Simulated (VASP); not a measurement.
# TePb (Fm-3m) in VASP: single point with LDA

Aim: the single point of TePb with LDA.

Everything below comes from runs of VASP 6.6.1. Logs are shortened: lines on timing, memory, paths and dates and some standing lists are left out, and cuts for length are marked.

**1. The cell of the first run**

Symmetry: Fm-3m, No. 225, cubic system. The conventional cell has a = 6.566 Å, b = 6.566 Å, c = 6.566 Å, α = 90.00°, β = 90.00°, γ = 90.00°. Within 4.3 Å of Te (site symmetry m-3m) lie 6 Pb at 3.28 Å. Within 4.3 Å of Pb (site symmetry m-3m) lie 6 Te at 3.28 Å.

**2. Single point, LDA (35.39 Å³/atom)**

INCAR reads:

```
  PREC = Accurate
  ENCUT = 500
  EDIFF = 1E-6
  ISMEAR = 0
  SIGMA = 0.02
  LREAL = F
  LASPH = T
  NELM = 120
  ALGO = Normal
  ISIF = 2
  LWAVE = F
  LCHARG = T
  GGA = CA
  LELF = T
  LVHAR = T
  NBANDS = 17
  GGA_COMPAT = F
```

KPOINTS reads:

```
Automatic mesh
0
Gamma
  10 10 10
```

POSCAR reads:

```
TePb
1.0
    0.0000000000      3.2832242664      3.2832242664
    3.2832242664      0.0000000000      3.2832242664
    3.2832242664      3.2832242664      0.0000000000
Te Pb
1 1
Direct
    0.5000000000      0.5000000000      0.5000000000
    0.0000000000      0.0000000000      0.0000000000
```

Potentials or basis: VASP PAW LDA potentials, release 64 (Te, Pb_d).

Started as:

```
$ cat potpaw_LDA.64/Te/POTCAR potpaw_LDA.64/Pb_d/POTCAR > POTCAR
$ mpirun -np 1 vasp_std > vasp.out
```

OUTCAR:

```text
PREC = Accurate
   ENCUT = 500
   EDIFF = 1E-6
   ISMEAR = 0
   LREAL = F
   LASPH = T
   NELM = 120
   ISIF = 2
   GGA = CA

 ion  position               nearest neighbor table
   1  0.500  0.500  0.500-   2 3.28   2 3.28   2 3.28   2 3.28   2 3.28   2 3.28
   2  0.000  0.000  0.000-   1 3.28   1 3.28   1 3.28   1 3.28   1 3.28   1 3.28

  LATTYP: Found a face centered cubic cell.
 ALAT       =     6.5664485328

  Lattice vectors:

 A1 = (   0.0000000000,   3.2832242664,   3.2832242664)
 A2 = (   3.2832242664,   0.0000000000,   3.2832242664)
 A3 = (   3.2832242664,   3.2832242664,   0.0000000000)

Analysis of symmetry for initial positions (statically):
=====================================================================
 Subroutine PRICEL returns:
 Original cell was already a primitive cell.

 Routine SETGRP: Setting up the symmetry group for a
 face centered cubic supercell.

 Subroutine GETGRP returns: Found 48 space group operations
 (whereof 48 operations were pure point group operations)
 out of a pool of 48 trial point group operations.

The static configuration has the point symmetry O_h .

Analysis of symmetry for dynamics (positions and initial velocities):
=====================================================================
 Subroutine PRICEL returns:
 Original cell was already a primitive cell.

 Routine SETGRP: Setting up the symmetry group for a
 face centered cubic supercell.

 Subroutine GETGRP returns: Found 48 space group operations
 (whereof 48 operations were pure point group operations)
 out of a pool of 48 trial point group operations.

The dynamic configuration has the point symmetry O_h .

 Subroutine INISYM returns: Found 48 space group operations
 (whereof 48 operations are pure point group operations),
 and found     1 'primitive' translations

----------------------------------------------------------------------------------------

                                     Primitive cell

  volume of cell :      70.7834

  direct lattice vectors                    reciprocal lattice vectors
     0.000000000  3.283224266  3.283224266    -0.152289323  0.152289323  0.152289323
     3.283224266  0.000000000  3.283224266     0.152289323 -0.152289323  0.152289323
     3.283224266  3.283224266  0.000000000     0.152289323  0.152289323 -0.152289323

  length of vectors
     4.643180286  4.643180286  4.643180286     0.263772844  0.263772844  0.263772844

  position of ions in fractional coordinates (direct lattice)
     0.500000000  0.500000000  0.500000000
     0.000000000  0.000000000  0.000000000

  ion indices of the primitive-cell ions
   primitive index   ion index
                 1           1
                 2           2

----------------------------------------------------------------------------------------

 KPOINTS: Automatic mesh

Automatic generation of k-mesh.
 Grid dimensions read from file:
 generate k-points for:   10   10   10

 Generating k-lattice:

  Cartesian coordinates                     Fractional coordinates (reciprocal lattice)
    -0.015228932  0.015228932  0.015228932     0.100000000  0.000000000  0.000000000
     0.015228932 -0.015228932  0.015228932     0.000000000  0.100000000  0.000000000
     0.015228932  0.015228932 -0.015228932     0.000000000  0.000000000  0.100000000

  Length of vectors
     0.026377284  0.026377284  0.026377284

  Shift w.r.t. Gamma in fractional coordinates (k-lattice)
     0.000000000  0.000000000  0.000000000

 Subroutine IBZKPT returns following result:
 ===========================================

 Found     47 irreducible k-points:

 Following reciprocal coordinates:
            Coordinates               Weight
  0.000000  0.000000  0.000000      1.000000
  0.100000  0.000000  0.000000      8.000000
  0.200000  0.000000  0.000000      8.000000
  0.300000  0.000000  0.000000      8.000000
  0.400000  0.000000  0.000000      8.000000
  0.500000  0.000000  0.000000      4.000000
[... 16 lines left out ...]
  0.300000  0.300000  0.000000      6.000000
  0.400000  0.300000  0.000000     24.000000
 [... further k-points ...]
   k-points           NKPTS =     47   k-points in BZ     NKDIM =     47   number of bands    NBANDS=     17
   number of dos      NEDOS =    301   number of ions     NIONS =      2
   total plane-waves  NPLWV =  46656
   dimension x,y,z NGX =    36 NGY =   36 NGZ =   36
   dimension x,y,z NGXF=    72 NGYF=   72 NGZF=   72
   ions per type =               1   1
   NGX,Y,Z   is equivalent  to a cutoff of  12.89, 12.89, 12.89 a.u.
   NGXF,Y,Z  is equivalent  to a cutoff of  25.78, 25.78, 25.78 a.u.
 SYSTEM =  unknown system
   PREC   = accura    normal or accurate (medium, high low for compatibility)
   ISTART =      0    job   : 0-new  1-cont  2-samecut
   ICHARG =      2    charge: 1-file 2-atom 10-const
   ISPIN  =      1    spin polarized calculation?
   LNONCOLLINEAR =      F non collinear calculations
   LSORBIT =      F    spin-orbit coupling
   LASPH  =      T    aspherical Exc in radial PAW
   ENCUT  =  500.0 eV  36.75 Ry    6.06 a.u.   8.47  8.47  8.47*2*pi/ulx,y,z
   NELM   =    120;   NELMIN=  2; NELMDL= -5     # of ELM steps
   EDIFF  = 0.1E-05   stopping-criterion for ELM
   LREAL  =      F    real-space projection
   EDIFFG = 0.1E-04   stopping-criterion for IOM
   NSW    =      0    number of steps for IOM
   IBRION =     -1    ionic relax: 0-MD 1-quasi-New 2-CG
   NFREE  =      0    steps in history (QN), initial steepest desc. (CG)
   ISIF   =      2    stress and relaxation
   ISYM   =      2    0-nonsym 1-usesym 2-fastsym
   POTIM  = 0.5000    time-step for ionic-motion
   TEBEG  =    0.0;   TEEND  =   0.0 temperature during run
   PSTRESS=    0.0 pullay stress
   NELECT =      20.0000    total number of electrons
   NUPDOWN=      -1.0000    fix difference up-down
   EMIN   =  10.00;   EMAX   =-10.00  energy-range for DOS
   EFERMI =   0.00;   METHOD = LEGACY
   ISMEAR =     0;   SIGMA  =   0.02  broadening in eV -4-tet -1-fermi 0-gaus
   EFERMI_NEDOS =   21; number of points for ismear=-14 and -15
   IALGO  =     38    algorithm
   IMIX   =      4    mixing-type and parameters
     AMIX     =   0.40;   BMIX     =  1.00
     AMIX_MAG =   1.60;   BMIX_MAG =  1.00
  volume/ion in A,a.u.               =      35.39       238.84
  Fermi-wavevector in a.u.,A,eV,Ry     =   1.074256  2.030049 15.701464  1.154025
  Thomas-Fermi vector in A             =   2.210079
   LORBIT       =      0    0 simple, 1 ext, 2 COOP (PROOUT), +10 PAW based schemes
   GGA     = CA    functional components
   LHFCALC =     F    Hartree Fock is set to
   AEXX    =    0.0000 exact exchange contribution
   IVDW    =     0    specifies the selected vdW correction
   LEPSILON=     F    determine dielectric tensor
   LRPA    =     F    only Hartree local field effects (RPA)
 non-spin polarized calculation
 Gauss-broadening in eV      SIGMA  =   0.02
  energy-cutoff  :      500.00
  volume of cell :       70.78
 maximum number of plane-waves:      1823
 NGX is ok and might be reduce to    36

 number of electron      19.9999999 magnetization

 Free energy of the ion-electron system (eV)
  ---------------------------------------------------
  ext. energy  EPLUGINS =         0.00000000
  ---------------------------------------------------
  free energy    TOTEN  =        -8.71025713 eV

  energy without entropy =       -8.71025713  energy(sigma->0) =       -8.71025713

 E-fermi :   4.9411     XC(G=0):  -9.3659

 val. band max:        4.7936811138   @ k =   0.5000   0.0000   0.0000
 cond. band min:       5.5200361582   @ k =   0.5000   0.0000   0.0000
 fundamental gap:      0.7263550443
 Fermi energy:         4.9411381777

 k-point     1 :       0.0000    0.0000    0.0000
  band No.  band energies     occupation
      1     -11.7903      2.00000
      2     -11.7903      2.00000
      3     -11.7801      2.00000
      4     -11.7801      2.00000
      5     -11.7801      2.00000
      6      -6.8664      2.00000
[... 9 lines left out ...]
     16      10.6872      0.00000
     17      12.1275      0.00000

 k-point     2 :       0.1000    0.0000    0.0000
  band No.  band energies     occupation
      1     -11.7912      2.00000
      2     -11.7912      2.00000
      3     -11.7799      2.00000
      4     -11.7790      2.00000
      5     -11.7790      2.00000
      6      -6.7863      2.00000
[... 9 lines left out ...]
     16      10.8691      0.00000
     17      12.7559      0.00000

 k-point     3 :       0.2000    0.0000    0.0000
  band No.  band energies     occupation
      1     -11.7939      2.00000
      2     -11.7939      2.00000
      3     -11.7793      2.00000
      4     -11.7756      2.00000
      5     -11.7756      2.00000
      6      -6.5524      2.00000
[... 9 lines left out ...]
     16      11.3744      0.00000
     17      14.0702      0.00000

 k-point     4 :       0.3000    0.0000    0.0000
  band No.  band energies     occupation
      1     -11.7976      2.00000
      2     -11.7976      2.00000
      3     -11.7786      2.00000
      4     -11.7711      2.00000
      5     -11.7711      2.00000
      6      -6.1905      2.00000
[... 9 lines left out ...]
     16      12.1657      0.00000
     17      15.3454      0.00000

 k-point     5 :       0.4000    0.0000    0.0000
  band No.  band energies     occupation
      1     -11.8007      2.00000
      2     -11.8007      2.00000
      3     -11.7780      2.00000
      4     -11.7673      2.00000
      5     -11.7673      2.00000
      6      -5.7789      2.00000
[... 9 lines left out ...]
     16      13.1902      0.00000
     17      14.9310      0.00000

 k-point     6 :       0.5000    0.0000    0.0000
  band No.  band energies     occupation
      1     -11.8019      2.00000
      2     -11.8019      2.00000
      3     -11.7778      2.00000
      4     -11.7658      2.00000
      5     -11.7658      2.00000
      6      -5.5569      2.00000
[... 9 lines left out ...]
     16      14.0385      0.00000
     17      14.0385      0.00000

 k-point     7 :       0.1000    0.1000    0.0000
  band No.  band energies     occupation
      1     -11.7935      2.00000
      2     -11.7894      2.00000
      3     -11.7809      2.00000
      4     -11.7782      2.00000
      5     -11.7782      2.00000
      6      -6.7598      2.00000
[... 9 lines left out ...]
     16      11.1856      0.00000
     17      12.4341      0.00000

 k-point     8 :       0.2000    0.1000    0.0000
  band No.  band energies     occupation
      1     -11.7973      2.00000
      2     -11.7900      2.00000
      3     -11.7809      2.00000
      4     -11.7758      2.00000
      5     -11.7751      2.00000
      6      -6.5778      2.00000
[... 9 lines left out ...]
     16      11.7582      0.00000
     17      13.1637      0.00000
[... 203 lines left out ...]
      1     -11.8138      2.00000
      2     -11.7942      2.00000
      3     -11.7780      2.00000
      4     -11.7678      2.00000
      5     -11.7638      2.00000
      6      -5.5054      2.00000
[... 9 lines left out ...]
     16      14.2822      0.00000
     17      14.8037      0.00000

 k-point    20 :      -0.4000    0.2000    0.0000
  band No.  band energies     occupation
      1     -11.8106      2.00000
      2     -11.7973      2.00000
      3     -11.7749      2.00000
      4     -11.7690      2.00000
      5     -11.7652      2.00000
      6      -5.4347      2.00000
[... 9 lines left out ...]
     16      13.1649      0.00000
     17      15.4055      0.00000

 k-point    21 :      -0.3000    0.2000    0.0000
  band No.  band energies     occupation
      1     -11.8049      2.00000
      2     -11.7989      2.00000
      3     -11.7750      2.00000
      4     -11.7693      2.00000
      5     -11.7686      2.00000
      6      -5.7064      2.00000
[... 9 lines left out ...]
     16      13.4040      0.00000
     17      14.4536      0.00000

 k-point    22 :      -0.2000    0.2000    0.0000
  band No.  band energies     occupation
      1     -11.7988      2.00000
      2     -11.7988      2.00000
      3     -11.7773      2.00000
      4     -11.7723      2.00000
      5     -11.7698      2.00000
      6      -6.0756      2.00000
[... 9 lines left out ...]
     16      13.3565      0.00000
     17      13.9058      0.00000

 k-point    23 :       0.3000    0.3000    0.0000
  band No.  band energies     occupation
      1     -11.8185      2.00000
      2     -11.7855      2.00000
      3     -11.7842      2.00000
      4     -11.7662      2.00000
      5     -11.7662      2.00000
      6      -5.9994      2.00000
[... 9 lines left out ...]
     16      13.6859      0.00000
     17      14.0436      0.00000

 k-point    24 :       0.4000    0.3000    0.0000
  band No.  band energies     occupation
      1     -11.8246      2.00000
      2     -11.7854      2.00000
      3     -11.7846      2.00000
      4     -11.7639      2.00000
      5     -11.7630      2.00000
      6      -5.7230      2.00000
[... 9 lines left out ...]
     16      14.3818      0.00000
     17      14.8697      0.00000

 [... further k-points ...]
[... 5 lines left out ...]
  --------------------------------------------------------------------------------------
  -------------------------------------------------------------------------------------
  Total       -1.5117983     -1.5117983     -1.5117983      0.0000000      0.0000000     -0.0000000
  in kB      -34.2194320    -34.2194320    -34.2194320      0.0000000      0.0000000     -0.0000000
  external PRESSURE =     -34.2194320 kB  Pullay stress =       0.0000000 kB

 VOLUME and BASIS-vectors are now :
 -----------------------------------------------------------------------------
  energy-cutoff  :      500.00
  volume of cell :       70.78
      direct lattice vectors                 reciprocal lattice vectors
     0.000000000  3.283224266  3.283224266    -0.152289323  0.152289323  0.152289323
     3.283224266  0.000000000  3.283224266     0.152289323 -0.152289323  0.152289323
     3.283224266  3.283224266  0.000000000     0.152289323  0.152289323 -0.152289323

 POSITION                                       TOTAL-FORCE (eV/Angst)
 -----------------------------------------------------------------------------------
      3.28322      3.28322      3.28322         0.000000      0.000000     -0.000000
      0.00000      0.00000      0.00000         0.000000      0.000000      0.000000
 -----------------------------------------------------------------------------------
    total drift:                               -0.000000      0.000000      0.000000

  FREE ENERGIE OF THE ION-ELECTRON SYSTEM (eV)
  ---------------------------------------------------
  free  energy   TOTEN  =        -8.7102571332 eV

  energy  without entropy=       -8.7102571332  energy(sigma->0) =       -8.71025713
```

Run time: 39 s. Hardware: 1 thread of Intel Xeon 8481C, shared host; peak memory 0.2 GiB.

Results:

```
Free energy            : -8.7103 eV
Pressure               : -3.4 GPa
Band gap on the k mesh : 0.73 eV
```

Caveat: the cell stands under tension; spin-orbit coupling is left out, which moves the levels of the heavy elements. A k mesh can miss the band edges.
